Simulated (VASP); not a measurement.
# GaN in VASP: further runs, part 2 of 2

VASP 6.6.1. The steps go on from the part before.

**3. Single point, revPBE+D3(BJ)**

Contents of INCAR:

```
SYSTEM = GaN
PREC     = Accurate       ! precision mode
ENCUT    = 520            ! plane-wave cutoff, eV
EDIFF    = 1E-6           ! SCF threshold, eV
ISMEAR   = 0              ! smearing method
SIGMA    = 0.03           ! smearing width, eV
LREAL    = Auto         
LASPH    = .TRUE.         ! aspherical terms in the spheres
NELM     = 120            ! most SCF steps
ALGO     = Normal         ! electronic algorithm
ISIF     = 2              ! what is computed and relaxed
LWAVE    = .FALSE.        ! write WAVECAR
LCHARG   = .TRUE.         ! write CHGCAR
GGA      = RE             ! functional
IVDW     = 12             ! dispersion correction
LELF     = .TRUE.         ! ELF
LVHAR    = .TRUE.       
NBANDS   = 366            ! bands
GGA_COMPAT= .FALSE.      
NELMDL   = -8
```

Contents of KPOINTS:

```
regular mesh
0
G
  1 1 1
  0 0 0
```

Contents of POSCAR:

```
GaN
1.0
    9.5670000000      0.0000000000      0.0000000000
    0.0000000000     10.3700000000      0.0000000000
    0.0000000000      0.0000000000     21.9440950296
Ga N
36 36
Direct
    0.1666666700      0.0000000000      0.1139258600
    0.0000000000      0.2500000000      0.1558772400
    0.0000020800      0.0062096500      0.2415676000
    0.1666682800      0.2570500500      0.2812766700
    0.1666769900      0.0041944600      0.3711771700
    0.0000083200      0.2710041100      0.3973162500
    0.1666666700      0.5000000000      0.1139258600
    0.0000000000      0.7500000000      0.1558772400
    0.0000050500      0.5062103500      0.2415629700
    0.1666629900      0.7570261100      0.2812818000
    0.1666563700      0.5041975400      0.3711939300
   -0.0000058200      0.7710942600      0.3973355800
    0.5000000000      0.0000000000      0.1139258600
    0.3333333300      0.2500000000      0.1558772400
    0.3333362100      0.0062093400      0.2415680900
    0.5000031000      0.2570341000      0.2812759700
    0.5000143500      0.0042007300      0.3711919300
    0.3333378900      0.2710411200      0.3973158500
    0.5000000000      0.5000000000      0.1139258600
    0.3333333300      0.7500000000      0.1558772400
    0.3333346700      0.5062144700      0.2415636400
    0.5000014700      0.7570449700      0.2812751100
    0.4999987500      0.5041952400      0.3711765600
    0.3333376000      0.7710542600      0.3973232000
    0.8333333300      0.0000000000      0.1139258600
    0.6666666700      0.2500000000      0.1558772400
    0.6666724600      0.0062096900      0.2415683400
    0.8333347800      0.2570426800      0.2812762500
    0.8333220600      0.0041984200      0.3711855900
    0.6666753300      0.2710839100      0.3973208400
    0.8333333300      0.5000000000      0.1139258600
    0.6666666700      0.7500000000      0.1558772400
    0.6666735700      0.5062148400      0.2415614400
    0.8333388600      0.7570345200      0.2812790400
    0.8333570300      0.5041925700      0.3711823400
    0.6666670100      0.7710162700      0.3973224600
    0.1666666700      0.1885000000      0.1139258600
    0.0000000000      0.4385000000      0.1558772400
    0.0000022600      0.1933114000      0.2426857000
    0.1666707700      0.4445952700      0.2822241900
    0.1666783300      0.1918399000      0.3686484100
    0.0000059300      0.4451968400      0.4085408100
    0.1666666700      0.6885000000      0.1139258600
    0.0000000000      0.9385000000      0.1558772400
    0.0000001000      0.6933106800      0.2426833900
    0.1666680900      0.9445738300      0.2822207300
    0.1666500800      0.6918598700      0.3686715200
    0.0000031200      0.9452982700      0.4085588800
    0.5000000000      0.1885000000      0.1139258600
    0.3333333300      0.4385000000      0.1558772400
    0.3333340900      0.1933123800      0.2426851700
    0.5000069200      0.4445815200      0.2822164200
    0.5000158500      0.1918594800      0.3686607800
    0.3333356600      0.4452342300      0.4085326700
    0.5000000000      0.6885000000      0.1139258600
    0.3333333300      0.9385000000      0.1558772400
    0.3333324500      0.6933128900      0.2426851400
    0.5000052500      0.9445877000      0.2822205100
    0.4999907200      0.6918450200      0.3686541200
    0.3333456500      0.9452513100      0.4085453200
    0.8333333300      0.1885000000      0.1139258600
    0.6666666700      0.4385000000      0.1558772400
    0.6666705700      0.1933134100      0.2426822800
    0.8333361000      0.4445891800      0.2822203800
    0.8333195600      0.1918519300      0.3686543100
    0.6666746700      0.4452772600      0.4085421900
    0.8333333300      0.6885000000      0.1139258600
    0.6666666700      0.9385000000      0.1558772400
    0.6666682300      0.6933112000      0.2426850600
    0.8333393800      0.9445802700      0.2822199700
    0.8333543000      0.6918475400      0.3686635000
    0.6666706800      0.9452123100      0.4085393600
```

Potentials or basis: VASP PAW PBE potentials, release 64 (Ga_d, N).

The run is started by

```console
$ cat potpaw_PBE.64/Ga_d/POTCAR potpaw_PBE.64/N/POTCAR > POTCAR
$ mpirun -np 1 vasp_gam > vasp.out
```

OUTCAR:

```text
SYSTEM = GaN
   PREC = Accurate
   ENCUT = 520
   EDIFF = 1E-6
   ISMEAR = 0
   LREAL = Auto
   LASPH = .TRUE.
   NELM = 120
   ISIF = 2
   GGA = RE
   IVDW = 12
   NELMDL = -8
 IVDW          = 12

 ion  position               nearest neighbor table
   1  0.167  0.000  0.114-  56 1.95  44 1.95  37 1.95
   2  0.000  0.250  0.156-  37 1.95  61 1.95  38 1.95  39 1.99
   3  0.000  0.006  0.242-  70 1.94  46 1.94  39 1.94  44 2.01
   4  0.167  0.257  0.281-  51 1.92  39 1.92  40 1.94  41 2.03
   5  0.167  0.004  0.371-  60 1.89  48 1.89  41 1.95  46 2.05
   6  0.000  0.271  0.397-  42 1.82  41 1.90  65 1.90
[... 728 lines left out ...]
  Total      25.71623    -2.89038   -10.95909    -0.00076    -6.98781    -0.00489
  in kB      18.92542    -2.12713    -8.06515    -0.00056    -5.14256    -0.00360
  external pressure =        2.91 kB  Pullay stress =        0.00 kB

 VOLUME and BASIS-vectors are now :
 -----------------------------------------------------------------------------
  energy-cutoff  :      520.00
  volume of cell :     2177.07
      direct lattice vectors                 reciprocal lattice vectors
     9.567000000  0.000000000  0.000000000     0.104525975  0.000000000  0.000000000
     0.000000000 10.370000000  0.000000000     0.000000000  0.096432015  0.000000000
     0.000000000  0.000000000 21.944095030     0.000000000  0.000000000  0.045570346

 POSITION                                       TOTAL-FORCE (eV/Angst)
 -----------------------------------------------------------------------------------
      1.59450      0.00000      2.50000         0.000005      1.892456      1.532100
      0.00000      2.59250      3.42058        -0.000015     -0.993175     -1.157946
      0.00002      0.06439      5.30098         0.000364      0.007090      0.022713
      1.59452      2.66561      6.17236         0.000209      0.006638     -0.028258
      1.59460      0.04350      8.14515         0.000396     -0.016804     -0.056746
      0.00008      2.81031      8.71875        -0.000605      0.011546     -0.005024
[... 64 lines left out ...]
      7.97270      7.17446      8.08999         0.000103     -0.026189     -0.012274
      6.37804      9.80185      8.96503         0.000213      0.025620      0.077195
 -----------------------------------------------------------------------------------
    total drift:                               -0.000333     -0.018162     -0.009778

  FREE ENERGIE OF THE ION-ELECTRON SYSTEM (eV)
  ---------------------------------------------------
  free  energy   TOTEN  =      -416.5710568600 eV

  energy  without entropy=     -416.5710568600  energy(sigma->0) =     -416.57105686
```

It took 78 min on 1 thread of Intel Xeon 8259CL, shared host; peak memory 1.6 GiB.

Results:

```yaml
Free_energy: -416.5711 eV
Largest_force: 2.435 eV/Å
Band_gap_on_the_k_mesh: 0.72 eV
Dispersion_energy_per_atom: -0.374 eV
```

Forces on the atoms (eV/Å):
```
Ga   0.000  1.892  1.532
Ga   0.000 -0.993 -1.158
Ga   0.000  0.007  0.023
Ga   0.000  0.007 -0.028
Ga   0.000 -0.017 -0.057
Ga  -0.001  0.012 -0.005
Ga   0.000  1.893  1.532
Ga   0.000 -0.993 -1.158
Ga   0.000  0.007  0.024
Ga   0.000  0.007 -0.027
Ga   0.001 -0.016 -0.059
Ga   0.000  0.008 -0.007
Ga   0.000  1.893  1.532
Ga   0.000 -0.993 -1.158
Ga   0.000  0.007  0.023
Ga   0.000  0.007 -0.028
Ga   0.000 -0.016 -0.059
Ga   0.000  0.010 -0.005
Ga   0.000  1.892  1.532
Ga   0.000 -0.993 -1.158
Ga   0.000  0.006  0.024
Ga   0.000  0.006 -0.027
Ga   0.000 -0.016 -0.058
Ga  -0.001  0.009 -0.006
Ga   0.000  1.892  1.532
Ga   0.000 -0.993 -1.158
Ga   0.000  0.007  0.022
Ga   0.000  0.007 -0.028
Ga   0.001 -0.016 -0.058
Ga  -0.001  0.008 -0.006
Ga   0.000  1.893  1.532
Ga   0.000 -0.993 -1.158
Ga  -0.001  0.006  0.024
Ga   0.000  0.007 -0.027
Ga   0.000 -0.016 -0.057
Ga   0.000  0.010 -0.006
N    0.000 -0.588  0.343
N    0.000 -0.318 -0.717
N    0.000 -0.002  0.015
N    0.000  0.004 -0.013
N    0.001 -0.027 -0.012
N   -0.001  0.026  0.077
N    0.000 -0.588  0.343
N    0.000 -0.318 -0.717
N    0.000 -0.003  0.015
N    0.000  0.004 -0.012
N    0.001 -0.027 -0.012
N    0.000  0.023  0.076
N    0.000 -0.588  0.343
N    0.000 -0.318 -0.717
N    0.000 -0.003  0.015
N    0.000  0.004 -0.013
N    0.000 -0.028 -0.012
N    0.000  0.025  0.078
N    0.000 -0.588  0.343
N    0.000 -0.318 -0.717
N    0.000 -0.002  0.015
N    0.000  0.004 -0.012
N    0.000 -0.027 -0.012
N   -0.001  0.025  0.076
N    0.000 -0.588  0.343
N    0.000 -0.318 -0.718
N    0.000 -0.003  0.015
N    0.000  0.004 -0.013
N    0.000 -0.028 -0.012
N    0.000  0.025  0.077
N    0.000 -0.588  0.343
N    0.000 -0.318 -0.717
N    0.000 -0.002  0.015
N    0.000  0.004 -0.011
N    0.000 -0.026 -0.012
N    0.000  0.026  0.077
```

Caveat: the k points lie up to 0.66 Å⁻¹ apart; the PAW data sets were made with another functional, which shifts forces and pressure a little.
